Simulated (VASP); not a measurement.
# InAs (F-43m) in VASP: single point with PBE

Aim: the single point of InAs with PBE.

All numbers are computed with VASP 6.6.1; they aren't measurements. Logs are shortened: lines on timing, memory, paths and dates and some standing lists are left out, and cuts for length are marked.

## Step 1: The cell of the first run

The structure is cubic, space group F-43m (No. 216). Conventional cell: a = 6.187 Å, b = 6.187 Å, c = 6.187 Å, α = 90.00°, β = 90.00°, γ = 90.00°. Within 3.5 Å of In (site symmetry -43m) lie 4 As at 2.68 Å. Within 3.5 Å of As (site symmetry -43m) lie 4 In at 2.68 Å.

## Step 2: Single point, PBE

Input file INCAR:

```
PREC = Accurate ; ENCUT = 500
EDIFF = 1E-6 ; ISMEAR = 0
SIGMA = 0.1 ; LREAL = F
LASPH = T ; NELM = 120
ALGO = Normal ; ISIF = 2
LWAVE = F ; LCHARG = T
GGA = PE ; LELF = T
LVHAR = T ; NBANDS = 16
GGA_COMPAT = F
```

Input file KPOINTS:

```
Automatic mesh
0
Gamma
  12 12 12
```

Input file POSCAR:

```
InAs
1.0
    0.0000000000      3.0932871650      3.0932871650
    3.0932871650      0.0000000000      3.0932871650
    3.0932871650      3.0932871650      0.0000000000
In As
1 1
Direct
    0.0000000000      0.0000000000      0.0000000000
    0.2500000000      0.2500000000      0.2500000000
```

Potentials or basis: VASP PAW PBE potentials, release 64 (In_d, As).

On the command line:

```sh
$ cat potpaw_PBE.64/In_d/POTCAR potpaw_PBE.64/As/POTCAR > POTCAR
$ mpirun -np 1 vasp_std > vasp.out
```

OUTCAR:

```text
PREC = Accurate
   ENCUT = 500
   EDIFF = 1E-6
   ISMEAR = 0
   LREAL = F
   LASPH = T
   NELM = 120
   ISIF = 2
   GGA = PE

 ion  position               nearest neighbor table
   1  0.000  0.000  0.000-   2 2.68   2 2.68   2 2.68   2 2.68
   2  0.250  0.250  0.250-   1 2.68   1 2.68   1 2.68   1 2.68

  LATTYP: Found a face centered cubic cell.
 ALAT       =     6.1865743300

  Lattice vectors:

 A1 = (   0.0000000000,   3.0932871650,   3.0932871650)
 A2 = (   3.0932871650,   0.0000000000,   3.0932871650)
 A3 = (   3.0932871650,   3.0932871650,   0.0000000000)

Analysis of symmetry for initial positions (statically):
=====================================================================
 Subroutine PRICEL returns:
 Original cell was already a primitive cell.

 Routine SETGRP: Setting up the symmetry group for a
 face centered cubic supercell.

 Subroutine GETGRP returns: Found 24 space group operations
 (whereof 24 operations were pure point group operations)
 out of a pool of 48 trial point group operations.

The static configuration has the point symmetry T_d .

Analysis of symmetry for dynamics (positions and initial velocities):
=====================================================================
 Subroutine PRICEL returns:
 Original cell was already a primitive cell.

 Routine SETGRP: Setting up the symmetry group for a
 face centered cubic supercell.

 Subroutine GETGRP returns: Found 24 space group operations
 (whereof 24 operations were pure point group operations)
 out of a pool of 48 trial point group operations.

The dynamic configuration has the point symmetry T_d .

 Subroutine INISYM returns: Found 24 space group operations
 (whereof 24 operations are pure point group operations),
 and found     1 'primitive' translations

----------------------------------------------------------------------------------------

                                     Primitive cell

  volume of cell :      59.1958

  direct lattice vectors                    reciprocal lattice vectors
     0.000000000  3.093287165  3.093287165    -0.161640344  0.161640344  0.161640344
     3.093287165  0.000000000  3.093287165     0.161640344 -0.161640344  0.161640344
     3.093287165  3.093287165  0.000000000     0.161640344  0.161640344 -0.161640344

  length of vectors
     4.374568661  4.374568661  4.374568661     0.279969288  0.279969288  0.279969288

  position of ions in fractional coordinates (direct lattice)
     0.000000000  0.000000000  0.000000000
     0.250000000  0.250000000  0.250000000

  ion indices of the primitive-cell ions
   primitive index   ion index
                 1           1
                 2           2

----------------------------------------------------------------------------------------

 KPOINTS: Automatic mesh

Automatic generation of k-mesh.
 Grid dimensions read from file:
 generate k-points for:   12   12   12

 Generating k-lattice:

  Cartesian coordinates                     Fractional coordinates (reciprocal lattice)
    -0.013470029  0.013470029  0.013470029     0.083333333  0.000000000  0.000000000
     0.013470029 -0.013470029  0.013470029     0.000000000  0.083333333  0.000000000
     0.013470029  0.013470029 -0.013470029     0.000000000  0.000000000  0.083333333

  Length of vectors
     0.023330774  0.023330774  0.023330774

  Shift w.r.t. Gamma in fractional coordinates (k-lattice)
     0.000000000  0.000000000  0.000000000

 Subroutine IBZKPT returns following result:
 ===========================================

 Found     72 irreducible k-points:

 Following reciprocal coordinates:
            Coordinates               Weight
  0.000000  0.000000  0.000000      1.000000
  0.083333  0.000000  0.000000      8.000000
  0.166667  0.000000  0.000000      8.000000
  0.250000  0.000000  0.000000      8.000000
  0.333333  0.000000  0.000000      8.000000
  0.416667  0.000000  0.000000      8.000000
[... 16 lines left out ...]
  0.500000  0.166667  0.000000     24.000000
 -0.416667  0.166667  0.000000     24.000000
 [... further k-points ...]
   k-points           NKPTS =     72   k-points in BZ     NKDIM =     72   number of bands    NBANDS=     16
   number of dos      NEDOS =    301   number of ions     NIONS =      2
   total plane-waves  NPLWV =  32768
   dimension x,y,z NGX =    32 NGY =   32 NGZ =   32
   dimension x,y,z NGXF=    64 NGYF=   64 NGZF=   64
   ions per type =               1   1
   NGX,Y,Z   is equivalent  to a cutoff of  12.16, 12.16, 12.16 a.u.
   NGXF,Y,Z  is equivalent  to a cutoff of  24.32, 24.32, 24.32 a.u.
 SYSTEM =  unknown system
   PREC   = accura    normal or accurate (medium, high low for compatibility)
   ISTART =      0    job   : 0-new  1-cont  2-samecut
   ICHARG =      2    charge: 1-file 2-atom 10-const
   ISPIN  =      1    spin polarized calculation?
   LNONCOLLINEAR =      F non collinear calculations
   LSORBIT =      F    spin-orbit coupling
   LASPH  =      T    aspherical Exc in radial PAW
   ENCUT  =  500.0 eV  36.75 Ry    6.06 a.u.   7.98  7.98  7.98*2*pi/ulx,y,z
   NELM   =    120;   NELMIN=  2; NELMDL= -5     # of ELM steps
   EDIFF  = 0.1E-05   stopping-criterion for ELM
   LREAL  =      F    real-space projection
[... 7 lines left out ...]
   TEBEG  =    0.0;   TEEND  =   0.0 temperature during run
   PSTRESS=    0.0 pullay stress
   NELECT =      18.0000    total number of electrons
   NUPDOWN=      -1.0000    fix difference up-down
   EMIN   =  10.00;   EMAX   =-10.00  energy-range for DOS
   EFERMI =   0.00;   METHOD = LEGACY
   ISMEAR =     0;   SIGMA  =   0.10  broadening in eV -4-tet -1-fermi 0-gaus
   EFERMI_NEDOS =   21; number of points for ismear=-14 and -15
   IALGO  =     38    algorithm
   IMIX   =      4    mixing-type and parameters
     AMIX     =   0.40;   BMIX     =  1.00
     AMIX_MAG =   1.60;   BMIX_MAG =  1.00
  volume/ion in A,a.u.               =      29.60       199.74
  Fermi-wavevector in a.u.,A,eV,Ry     =   1.100868  2.080340 16.489055  1.211911
  Thomas-Fermi vector in A             =   2.237287
   LORBIT       =      0    0 simple, 1 ext, 2 COOP (PROOUT), +10 PAW based schemes
   GGA     = PE    functional components
   LHFCALC =     F    Hartree Fock is set to
   AEXX    =    0.0000 exact exchange contribution
   IVDW    =     0    specifies the selected vdW correction
   LEPSILON=     F    determine dielectric tensor
   LRPA    =     F    only Hartree local field effects (RPA)
 non-spin polarized calculation
 Gauss-broadening in eV      SIGMA  =   0.10
  energy-cutoff  :      500.00
  volume of cell :       59.20
 maximum number of plane-waves:      1524
   NGX = 15   NGY = 15   NGZ = 15

 number of electron      18.0000010 magnetization

 Free energy of the ion-electron system (eV)
  ---------------------------------------------------
  ext. energy  EPLUGINS =         0.00000000
  ---------------------------------------------------
  free energy    TOTEN  =        -7.71979818 eV

  energy without entropy =       -7.71963970  energy(sigma->0) =       -7.71971894

 E-fermi :   3.9053     XC(G=0):  -8.7965

 val. band max:        3.8401169866   @ k =   0.0000   0.0000   0.0000
 cond. band min:       4.4649247298   @ k =   0.0833   0.0000   0.0000
 fundamental gap:      0.6248077432
 Fermi energy:         3.9052804908

 k-point     1 :       0.0000    0.0000    0.0000
  band No.  band energies     occupation
      1     -10.4265      2.00000
      2     -10.4265      2.00000
      3     -10.4265      2.00000
      4     -10.3267      2.00000
      5     -10.3267      2.00000
      6      -7.6012      2.00000
[... 8 lines left out ...]
     15      13.3454      0.00000
     16      13.3454      0.00000

 k-point     2 :       0.0833    0.0000    0.0000
  band No.  band energies     occupation
      1     -10.4332      2.00000
      2     -10.4244      2.00000
      3     -10.4244      2.00000
      4     -10.3268      2.00000
      5     -10.3268      2.00000
      6      -7.5374      2.00000
[... 8 lines left out ...]
     15      12.8254      0.00000
     16      12.8254      0.00000

 k-point     3 :       0.1667    0.0000    0.0000
  band No.  band energies     occupation
      1     -10.4512      2.00000
      2     -10.4189      2.00000
      3     -10.4189      2.00000
      4     -10.3266      2.00000
      5     -10.3266      2.00000
      6      -7.3530      2.00000
[... 8 lines left out ...]
     15      12.3493      0.00000
     16      12.3493      0.00000

 k-point     4 :       0.2500    0.0000    0.0000
  band No.  band energies     occupation
      1     -10.4747      2.00000
      2     -10.4121      2.00000
      3     -10.4121      2.00000
      4     -10.3257      2.00000
      5     -10.3257      2.00000
      6      -7.0718      2.00000
[... 8 lines left out ...]
     15      12.3043      0.00000
     16      12.3043      0.00000

 k-point     5 :       0.3333    0.0000    0.0000
  band No.  band energies     occupation
      1     -10.4974      2.00000
      2     -10.4063      2.00000
      3     -10.4063      2.00000
      4     -10.3236      2.00000
      5     -10.3236      2.00000
      6      -6.7424      2.00000
[... 8 lines left out ...]
     15      12.7728      0.00000
     16      12.7728      0.00000

 k-point     6 :       0.4167    0.0000    0.0000
  band No.  band energies     occupation
      1     -10.5134      2.00000
      2     -10.4028      2.00000
      3     -10.4028      2.00000
      4     -10.3213      2.00000
      5     -10.3213      2.00000
      6      -6.4542      2.00000
[... 8 lines left out ...]
     15      13.6331      0.00000
     16      13.6331      0.00000

 k-point     7 :       0.5000    0.0000    0.0000
  band No.  band energies     occupation
      1     -10.5192      2.00000
      2     -10.4017      2.00000
      3     -10.4017      2.00000
      4     -10.3203      2.00000
      5     -10.3203      2.00000
      6      -6.3340      2.00000
[... 8 lines left out ...]
     15      14.3378      0.00000
     16      14.3378      0.00000

 k-point     8 :       0.0833    0.0833    0.0000
  band No.  band energies     occupation
      1     -10.4378      2.00000
      2     -10.4224      2.00000
      3     -10.4224      2.00000
      4     -10.3282      2.00000
      5     -10.3255      2.00000
      6      -7.5161      2.00000
[... 8 lines left out ...]
     15      12.1772      0.00000
     16      13.4202      0.00000

 k-point     9 :       0.1667    0.0833    0.0000
  band No.  band energies     occupation
      1     -10.4527      2.00000
      2     -10.4179      2.00000
      3     -10.4169      2.00000
      4     -10.3296      2.00000
      5     -10.3243      2.00000
      6      -7.3719      2.00000
[... 8 lines left out ...]
     15      12.4108      0.00000
     16      13.1017      0.00000
[... 172 lines left out ...]
 k-point    19 :       0.1667    0.1667    0.0000
  band No.  band energies     occupation
      1     -10.4669      2.00000
      2     -10.4111      2.00000
      3     -10.4111      2.00000
      4     -10.3327      2.00000
      5     -10.3222      2.00000
      6      -7.2705      2.00000
[... 8 lines left out ...]
     15      12.9532      0.00000
     16      13.6419      0.00000

 k-point    20 :       0.2500    0.1667    0.0000
  band No.  band energies     occupation
      1     -10.4855      2.00000
      2     -10.4046      2.00000
      3     -10.4036      2.00000
      4     -10.3351      2.00000
      5     -10.3202      2.00000
      6      -7.0608      2.00000
[... 8 lines left out ...]
     15      13.5995      0.00000
     16      13.6390      0.00000

 k-point    21 :       0.3333    0.1667    0.0000
  band No.  band energies     occupation
      1     -10.5041      2.00000
      2     -10.3999      2.00000
      3     -10.3969      2.00000
      4     -10.3355      2.00000
      5     -10.3185      2.00000
      6      -6.7728      2.00000
[... 8 lines left out ...]
     15      13.7008      0.00000
     16      13.7894      0.00000

 k-point    22 :       0.4167    0.1667    0.0000
  band No.  band energies     occupation
      1     -10.5189      2.00000
      2     -10.3972      2.00000
      3     -10.3926      2.00000
      4     -10.3334      2.00000
      5     -10.3175      2.00000
      6      -6.4653      2.00000
[... 8 lines left out ...]
     15      13.7189      0.00000
     16      14.3800      0.00000

 k-point    23 :       0.5000    0.1667    0.0000
  band No.  band energies     occupation
      1     -10.5271      2.00000
      2     -10.3963      2.00000
      3     -10.3911      2.00000
      4     -10.3296      2.00000
      5     -10.3185      2.00000
      6      -6.2383      2.00000
[... 8 lines left out ...]
     15      13.9769      0.00000
     16      14.4428      0.00000

 k-point    24 :      -0.4167    0.1667    0.0000
  band No.  band energies     occupation
      1     -10.5268      2.00000
      2     -10.3967      2.00000
      3     -10.3923      2.00000
      4     -10.3258      2.00000
      5     -10.3217      2.00000
      6      -6.2036      2.00000
[... 8 lines left out ...]
     15      13.3375      0.00000
     16      13.7577      0.00000

 [... further k-points ...]

------------------------ aborting loop because EDIFF is reached ----------------------------------------

  FORCE on cell =-STRESS in cart. coord.  units (eV):
  Direction    XX          YY          ZZ          XY          YZ          ZX
  --------------------------------------------------------------------------------------
  -------------------------------------------------------------------------------------
  Total        0.0153328      0.0153328      0.0153328      0.0000000     -0.0000000      0.0000000
  in kB        0.4149923      0.4149923      0.4149923      0.0000000     -0.0000000      0.0000000
  external PRESSURE =       0.4149923 kB  Pullay stress =       0.0000000 kB

 VOLUME and BASIS-vectors are now :
 -----------------------------------------------------------------------------
  energy-cutoff  :      500.00
  volume of cell :       59.20
      direct lattice vectors                 reciprocal lattice vectors
     0.000000000  3.093287165  3.093287165    -0.161640344  0.161640344  0.161640344
     3.093287165  0.000000000  3.093287165     0.161640344 -0.161640344  0.161640344
     3.093287165  3.093287165  0.000000000     0.161640344  0.161640344 -0.161640344

 POSITION                                       TOTAL-FORCE (eV/Angst)
 -----------------------------------------------------------------------------------
      0.00000      0.00000      0.00000        -0.000000     -0.000000     -0.000000
      1.54664      1.54664      1.54664         0.000000      0.000000      0.000000
 -----------------------------------------------------------------------------------
    total drift:                               -0.000000     -0.000000      0.000000

  FREE ENERGIE OF THE ION-ELECTRON SYSTEM (eV)
  ---------------------------------------------------
  free  energy   TOTEN  =        -7.7197981843 eV

  energy  without entropy=       -7.7196396957  energy(sigma->0) =       -7.71971894
```

Run time: 36 s. Hardware: 1 thread of Intel Xeon (Emerald Rapids), shared host; peak memory 0.22 GiB.

Results:

* Free energy: -7.7198 eV
* Pressure: 0.0 GPa
* Band gap on the k mesh: zero (filled and empty bands touch)

Levels at points of the mesh, in eV from the Fermi level:
| k point | band 7 | band 8 | band 9 | band 10 | band 11 | band 12 |
| --- | --- | --- | --- | --- | --- | --- |
| (0.00, 0.00, 0.00) | -0.61 | -0.07 | -0.07 | -0.07 | 3.81 | 3.81 |
| (0.50, 0.00, 0.00) | -5.50 | -0.96 | -0.96 | 0.75 | 4.57 | 4.57 |
| (0.50, 0.50, 0.00) | -5.62 | -2.17 | -2.17 | 1.59 | 1.98 | 8.69 |

Caveat: semilocal functionals underestimate gaps, and a narrow one can read as zero; spin-orbit coupling is left out, which moves the levels of the heavy elements.

The gap in the log of VASP goes by the Fermi energy; the results here count the filled bands.